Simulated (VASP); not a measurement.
Wanted: the native input for a VASP 6.6.1 run.

| Quantity | Value |
| --- | --- |
| Task | single point |
| Functional | PBE |
| Dispersion | D3(BJ) |
| Potentials or basis | VASP PAW PBE potentials, release 64 (Te, Mo_sv) |
| Cutoff | 500 eV |
| k mesh | 6 × 6 × 1 |
| Occupations | gaussian, width 0.1 eV |
| Spin | no spin polarisation |
| Dipole correction | no |
| Further INCAR settings | ALGO = Normal; EDIFF = 1e-06; NBANDS = 49 |

The structure of Te2Mo lies in POSCAR:

```
Te2Mo
1.0
    3.5624185400      0.0000000000      0.0000000000
   -1.7812092700      3.0851449600      0.0000000000
    0.0000000000      0.0000000000     31.5632657400
Te Mo
6 3
Direct
    0.0000000000      0.0000000000      0.9432379200
    0.3333333300      0.6666666700      0.7110137800
    0.3333333300      0.6666666700      0.1755957500
    0.3333333300      0.6666666700      0.8244042500
    0.3333333300      0.6666666700      0.2889862200
    0.0000000000      0.0000000000      0.0567620800
    0.0000000000      0.0000000000      0.7676939900
    0.0000000000      0.0000000000      0.2323060100
    0.3333333300      0.6666666700      0.0000000000
```

One way to write it, as run:

INCAR

```
PREC = Accurate
ENCUT = 500
EDIFF = 1E-6
ISMEAR = 0
SIGMA = 0.1
LREAL = False
LASPH = True
NELM = 120
ALGO = Normal
ISIF = 2
LWAVE = False
LCHARG = False
GGA = PE
IVDW = 12
NBANDS = 49
GGA_COMPAT = False
```

KPOINTS

```
regular mesh
0
Gamma
  6 6 1
```

Potentials or basis: VASP PAW PBE potentials, release 64 (Te, Mo_sv).

Command:

```sh
$ cat potpaw_PBE.64/Te/POTCAR potpaw_PBE.64/Mo_sv/POTCAR > POTCAR
$ mpirun -np 1 vasp_std > vasp.out
```

It gave:

The largest force is 0.222 eV/Å. The band gap on the k mesh is 1.00 eV and the dispersion energy per atom is -0.462 eV.

Caveat: there is no dipole correction, which matters where the two faces differ; spin-orbit coupling is left out, which moves the levels of the heavy elements.

Run time: 8.3 min on 1 thread of Intel Xeon 8259CL, with other jobs on the host, peak memory 0.48 GiB.
